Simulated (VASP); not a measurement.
# BaTe in VASP: a series of runs

BaTe is run at these levels: LDA, PBE, revPBE; tasks: single point, relaxation of cell and atoms.

Program: VASP 6.6.1. These are calculated values, not measurements. Logs are shortened: lines on timing, memory, paths and dates and some standing lists are left out, and cuts for length are marked.

## Step 1: The cell of the first run

It takes space group Fm-3m (No. 225, cubic). The conventional cell has a = 6.820 Å, b = 6.820 Å, c = 6.820 Å, α = 90.00°, β = 90.00°, γ = 90.00°. Within 4.5 Å of Ba (site symmetry m-3m) lie 6 Te at 3.41 Å. Te (site symmetry m-3m) has 6 Ba at 3.41 Å within 4.5 Å.

## Step 2: Single point, LDA

INCAR reads:

```
SYSTEM = BaTe
ALGO = Normal
EDIFF = 1E-7
ENCUT = 520
GGA = CA
ISIF = 2
ISMEAR = 1
LASPH = .True.
LCHARG = .False.
LREAL = .False.
LWAVE = .False.
NBANDS = 15
NELM = 100
PREC = Accurate
SIGMA = 0.05
```

KPOINTS reads:

```
k-points
0
Gamma
  11 11 11
  0 0 0
```

POSCAR reads:

```
BaTe
1.0
    0.0000000000      3.4100000000      3.4100000000
    3.4100000000      0.0000000000      3.4100000000
    3.4100000000      3.4100000000      0.0000000000
Ba Te
1 1
Direct
    0.0000000000      0.0000000000      0.0000000000
    0.5000000000      0.5000000000      0.5000000000
```

Potentials or basis: VASP PAW LDA potentials, release 64 (Ba_sv, Te).

The run is started by

```
$ cat potpaw_LDA.64/Ba_sv/POTCAR potpaw_LDA.64/Te/POTCAR > POTCAR
$ mpirun -np 1 vasp_std > vasp.out
```

OUTCAR:

```text
SYSTEM = BaTe
   EDIFF = 1E-7
   ENCUT = 520
   GGA = CA
   ISIF = 2
   ISMEAR = 1
   LASPH = .True.
   LREAL = .False.
   NELM = 100
   PREC = Accurate

 ion  position               nearest neighbor table
   1  0.000  0.000  0.000-   2 3.41   2 3.41   2 3.41   2 3.41   2 3.41   2 3.41
   2  0.500  0.500  0.500-   1 3.41   1 3.41   1 3.41   1 3.41   1 3.41   1 3.41

  LATTYP: Found a face centered cubic cell.
 ALAT       =     6.8200000000

  Lattice vectors:

 A1 = (   0.0000000000,   3.4100000000,   3.4100000000)
 A2 = (   3.4100000000,   0.0000000000,   3.4100000000)
 A3 = (   3.4100000000,   3.4100000000,   0.0000000000)

Analysis of symmetry for initial positions (statically):
=====================================================================
 Subroutine PRICEL returns:
 Original cell was already a primitive cell.

 Routine SETGRP: Setting up the symmetry group for a
 face centered cubic supercell.

 Subroutine GETGRP returns: Found 48 space group operations
 (whereof 48 operations were pure point group operations)
 out of a pool of 48 trial point group operations.

The static configuration has the point symmetry O_h .

Analysis of symmetry for dynamics (positions and initial velocities):
=====================================================================
 Subroutine PRICEL returns:
 Original cell was already a primitive cell.

 Routine SETGRP: Setting up the symmetry group for a
 face centered cubic supercell.

 Subroutine GETGRP returns: Found 48 space group operations
 (whereof 48 operations were pure point group operations)
 out of a pool of 48 trial point group operations.

The dynamic configuration has the point symmetry O_h .

 Subroutine INISYM returns: Found 48 space group operations
 (whereof 48 operations are pure point group operations),
 and found     1 'primitive' translations

----------------------------------------------------------------------------------------

                                     Primitive cell

  volume of cell :      79.3036

  direct lattice vectors                    reciprocal lattice vectors
     0.000000000  3.410000000  3.410000000    -0.146627566  0.146627566  0.146627566
     3.410000000  0.000000000  3.410000000     0.146627566 -0.146627566  0.146627566
     3.410000000  3.410000000  0.000000000     0.146627566  0.146627566 -0.146627566

  length of vectors
     4.822468248  4.822468248  4.822468248     0.253966394  0.253966394  0.253966394

  position of ions in fractional coordinates (direct lattice)
     0.000000000  0.000000000  0.000000000
     0.500000000  0.500000000  0.500000000
[... 89 lines left out ...]
   NUPDOWN=      -1.0000    fix difference up-down
   EMIN   =  10.00;   EMAX   =-10.00  energy-range for DOS
   EFERMI =   0.00;   METHOD = LEGACY
   ISMEAR =     1;   SIGMA  =   0.05  broadening in eV -4-tet -1-fermi 0-gaus
   EFERMI_NEDOS =   21; number of points for ismear=-14 and -15
   IALGO  =     38    algorithm
   IMIX   =      4    mixing-type and parameters
     AMIX     =   0.40;   BMIX     =  1.00
     AMIX_MAG =   1.60;   BMIX_MAG =  1.00
  volume/ion in A,a.u.               =      39.65       267.58
  Fermi-wavevector in a.u.,A,eV,Ry     =   0.960175  1.814468 12.543704  0.921936
  Thomas-Fermi vector in A             =   2.089436
   LORBIT       =      0    0 simple, 1 ext, 2 COOP (PROOUT), +10 PAW based schemes
   GGA     = CA    functional components
   LHFCALC =     F    Hartree Fock is set to
   AEXX    =    0.0000 exact exchange contribution
   IVDW    =     0    specifies the selected vdW correction
   LEPSILON=     F    determine dielectric tensor
   LRPA    =     F    only Hartree local field effects (RPA)
 non-spin polarized calculation
 Methfessel and Paxton  Order N= 1 SIGMA  =   0.05
  energy-cutoff  :      520.00
  volume of cell :       79.30
 maximum number of plane-waves:      2158
   NGX = 17   NGY = 17   NGZ = 17

 number of electron      16.0000000 magnetization

 Free energy of the ion-electron system (eV)
  ---------------------------------------------------
  ext. energy  EPLUGINS =         0.00000000
  ---------------------------------------------------
  free energy    TOTEN  =        -9.60212857 eV

  energy without entropy =       -9.60213622  energy(sigma->0) =       -9.60213112

 E-fermi :   2.6495     XC(G=0):  -8.8507

 val. band max:        2.6079619062   @ k =   0.0000   0.0000   0.0000
 cond. band min:       3.8351836152   @ k =   0.4545   0.4545   0.0000
 fundamental gap:      1.2272217090
 Fermi energy:         2.6495020933

 k-point     1 :       0.0000    0.0000    0.0000
  band No.  band energies     occupation
      1     -24.1560      2.00000
      2      -9.3468      2.00000
      3      -9.3468      2.00000
      4      -9.3468      2.00000
      5      -7.1816      2.00000
      6       2.6080      1.99503
      7       2.6080      1.99503
      8       2.6080      1.99503
      9       5.3579      0.00000
     10       5.3579      0.00000
     11       5.3579      0.00000
     12       5.6183      0.00000
     13       6.1137      0.00000
     14       6.1137      0.00000
[... 401 lines left out ...]
      2      -9.7283      2.00000
      3      -9.4218      2.00000
      4      -9.3447      2.00000
      5      -6.5702      2.00000
      6       0.8138      2.00000
      7       1.5528      2.00000
      8       2.0147      2.00000
      9       5.8285      0.00000
     10       6.0352      0.00000
     11       6.5330      0.00000
     12       7.0600      0.00000
     13       8.4479      0.00000
     14       9.0488      0.00000
     15      11.0587      0.00000

 [... further k-points ...]

------------------------ aborting loop because EDIFF is reached ----------------------------------------

  FORCE on cell =-STRESS in cart. coord.  units (eV):
  Direction    XX          YY          ZZ          XY          YZ          ZX
  --------------------------------------------------------------------------------------
  -------------------------------------------------------------------------------------
  Total        0.6117889      0.6117889      0.6117889      0.0000000      0.0000000      0.0000000
  in kB       12.3600162     12.3600162     12.3600162      0.0000000      0.0000000      0.0000000
  external PRESSURE =      12.3600162 kB  Pullay stress =       0.0000000 kB

 VOLUME and BASIS-vectors are now :
 -----------------------------------------------------------------------------
  energy-cutoff  :      520.00
  volume of cell :       79.30
      direct lattice vectors                 reciprocal lattice vectors
     0.000000000  3.410000000  3.410000000    -0.146627566  0.146627566  0.146627566
     3.410000000  0.000000000  3.410000000     0.146627566 -0.146627566  0.146627566
     3.410000000  3.410000000  0.000000000     0.146627566  0.146627566 -0.146627566

 POSITION                                       TOTAL-FORCE (eV/Angst)
 -----------------------------------------------------------------------------------
      0.00000      0.00000      0.00000         0.000000     -0.000000      0.000000
      3.41000      3.41000      3.41000         0.000000      0.000000     -0.000000
 -----------------------------------------------------------------------------------
    total drift:                                0.000000      0.000000      0.000000

  FREE ENERGIE OF THE ION-ELECTRON SYSTEM (eV)
  ---------------------------------------------------
  free  energy   TOTEN  =        -9.6021285686 eV

  energy  without entropy=       -9.6021362185  energy(sigma->0) =       -9.60213112
```

Run time: 23 s. Hardware: 1 thread of Intel Xeon 6975P-C (Granite Rapids), shared host; peak memory 0.22 GiB.

Results:

* Free energy: -9.6021 eV
* Pressure: 1.2 GPa
* Band gap on the k mesh: 1.23 eV (least direct gap 1.61 eV)

Caveat: spin-orbit coupling is left out, which moves the levels of the heavy elements; an odd mesh through Γ misses points on the zone boundary, where band edges can lie.

## Step 3: Single point, PBE

INCAR reads:

```
  ALGO = Normal
  EDIFF = 1E-7
  ENCUT = 520
  GGA = PE
  ISIF = 2
  ISMEAR = 0
  LASPH = True
  LCHARG = False
  LREAL = False
  LWAVE = False
  NBANDS = 15
  NELM = 100
  PREC = Accurate
  SIGMA = 0.1
```

KPOINTS reads:

```
k-points
0
Gamma
  6 6 6
```

POSCAR reads:

```
BaTe
1.0
    0.0000000000      3.4100000000      3.4100000000
    3.4100000000      0.0000000000      3.4100000000
    3.4100000000      3.4100000000      0.0000000000
Ba Te
1 1
Direct
   -0.0040420000      0.0070370000     -0.0072940000
    0.5045320000      0.5000230000      0.5071330000
```

Potentials or basis: VASP PAW PBE potentials, release 64 (Ba_sv, Te).

The run is started by

```
$ cat potpaw_PBE.64/Ba_sv/POTCAR potpaw_PBE.64/Te/POTCAR > POTCAR
$ mpirun -np 1 vasp_std > vasp.out
```

Wall time 45 s (1 thread of Intel Xeon 6975P-C (Granite Rapids), shared host); peak memory 0.3 GiB.

Results (log left out):

| Item | Value |
| --- | --- |
| Free energy | -8.5016 eV |
| Pressure | 4.3 GPa |
| Largest force | 0.255 eV/Å |
| Band gap on the k mesh | 1.34 eV (least direct gap 1.71 eV) |

Forces on the atoms (eV/Å):
```
Ba   0.077  0.243  0.016
Te  -0.077 -0.243 -0.016
```

Stress tensor (GPa, compression positive):
```
 4.24 -0.03  0.00
-0.03  4.49 -0.01
 0.00 -0.01  4.21
```

Levels at points of the mesh, in eV from the valence-band top:
| k point | band 5 | band 6 | band 7 | band 8 | band 9 | band 10 | band 11 | band 12 |
| --- | --- | --- | --- | --- | --- | --- | --- | --- |
| (0.00, 0.00, 0.00) | -9.71 | 0.00 | 0.00 | 0.00 | 2.87 | 2.89 | 2.89 | 3.24 |
| (0.50, 0.00, 0.00) | -8.73 | -2.45 | -1.29 | -1.28 | 4.29 | 4.94 | 5.05 | 5.06 |
| (0.00, 0.50, 0.00) | -8.73 | -2.45 | -1.29 | -1.28 | 4.29 | 4.94 | 5.05 | 5.06 |
| (0.00, 0.00, 0.50) | -8.73 | -2.45 | -1.29 | -1.29 | 4.29 | 4.95 | 5.05 | 5.06 |
| (0.50, 0.50, 0.50) | -8.73 | -2.45 | -1.29 | -1.29 | 4.29 | 4.96 | 5.05 | 5.06 |
| (0.50, 0.50, 0.00) | -9.48 | -1.14 | -0.39 | -0.37 | 1.37 | 4.57 | 5.00 | 5.97 |
| (0.00, 0.50, 0.50) | -9.48 | -1.14 | -0.39 | -0.37 | 1.37 | 4.57 | 5.00 | 5.97 |
| (0.50, 0.00, 0.50) | -9.48 | -1.13 | -0.37 | -0.37 | 1.34 | 4.57 | 5.01 | 5.93 |

Caveat: the cell stands under pressure; spin-orbit coupling is left out, which moves the levels of the heavy elements.

(Part 1 of 2 ends here.)
